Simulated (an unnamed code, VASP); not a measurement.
Given: the input of a run of VASP 6.6.1 on Co.

The input INCAR:

```
PREC = Accurate ; ENCUT = 510
EDIFF = 1E-6 ; ISMEAR = -1
SIGMA = 0.05 ; LREAL = False
LASPH = True ; NELM = 200
ALGO = Normal ; ISIF = 2
LWAVE = False ; LCHARG = False
ISPIN = 2 ; MAGMOM = 2 2 2 2 2
LORBIT = 11 ; LMAXMIX = 4
LDIPOL = True ; IDIPOL = 3
DIPOL = 0.5 0.5 0.500 ; GGA = PE
NBANDS = 54 ; GGA_COMPAT = False
NELMDL = -8
```

KPOINTS

```
regular mesh
0
Gamma
  12 12 1
```

The input POSCAR:

```
Co
1.0
    2.4705617809      0.0000000000      0.0000000000
   -1.2352808904      2.1395692639      0.0000000000
    0.0000000000      0.0000000000     23.0882338000
Co
5
Direct
    0.0000000000      0.0000000000      0.3248407854
    0.3333333300      0.6666666600      0.4124203927
    0.0000000000      0.0000000000      0.5000000000
    0.6666666700      0.3333333400      0.5875796073
    0.0000000000      0.0000000000      0.6751592146
```

Potentials or basis: VASP PAW PBE potentials, release 64 (Co_sv).

Launch:

```sh
$ cat potpaw_PBE.64/Co_sv/POTCAR > POTCAR
$ mpirun -np 1 vasp_std > vasp.out
```

Question: Translate it to the unnamed code. Potentials there: unnamed-code PAW.

Answer: As run (the cutoff follows the program's own potentials):

input.yaml

```yaml
crystal:
  lattice:
    - [2.4705617809, 0.0, 0.0]
    - [-1.2352808904, 2.1395692639, 0.0]
    - [0.0, 0.0, 23.0882338]
  atoms:
    - { symbol: Co, position: [0.0, 0.0, 0.3248407854], spin: 2.0 }
    - { symbol: Co, position: [0.33333333, 0.66666666, 0.4124203927], spin: 2.0 }
    - { symbol: Co, position: [0.0, 0.0, 0.5], spin: 2.0 }
    - { symbol: Co, position: [0.66666667, 0.33333334, 0.5875796073], spin: 2.0 }
    - { symbol: Co, position: [0.0, 0.0, 0.6751592146], spin: 2.0 }
hamiltonian:
  xc: pbe
  pseudopotentials: { kind: paw }
magnetization:
  spin_polarized: true
kpoints:
  mp_grid: { grid: [12, 12, 1] }
scf:
  occupations: { method: fermi_dirac, width: 0.05 }
output:
  forces: true
  eigenvalues: true
efield:
  axis: 3
  dipole_correction: true
  ramp_width: 0.04
```

Potentials or basis: unnamed-code PAW.

The run is started by

```bash
$ dft run input.yaml --threads 4 --pin off --max-ram 11264MiB --backend cpu --events-out ev --progress --plain --runs-dir out
```

Both were run:

|  | VASP | unnamed code | unnamed code less VASP |
| --- | --- | --- | --- |
| gap on the k mesh at the Fermi level (eV) | none | none | - |
| rms of the force components (eV/Å) | 0.186 | 0.185 | -0.0006 |
| net moment per atom (μB) | 1.69 | 1.69 | +0.002 |
| size of the moment on the site where the two differ most (μB) | 1.78 | 1.79 | +0.018 |

Site moments also hang on the region over which each program counts them. Atom by atom the forces differ by 0.001 eV/Å (rms over components). A gap of «none» marks a metal or a gap that the smearing closes.

Time and hardware:

|  | VASP | unnamed code |
| --- | --- | --- |
| wall time | not given | 13 s |
| run on | 1 core | 4 threads |
| processor | AMD EPYC 9R45 (Zen 5) | Arm Neoverse V2 |
| launch command | `mpirun -np 1 vasp_std > vasp.out` | `dft run input.yaml --threads 4 --pin off --max-ram 11264MiB --backend cpu --events-out ev --progress --plain --runs-dir out` |

Each run was timed once on a shared host, so it is rough. A run may also have computed things that aren't shown. The unnamed code was a development build. These times show the scale of the cost.
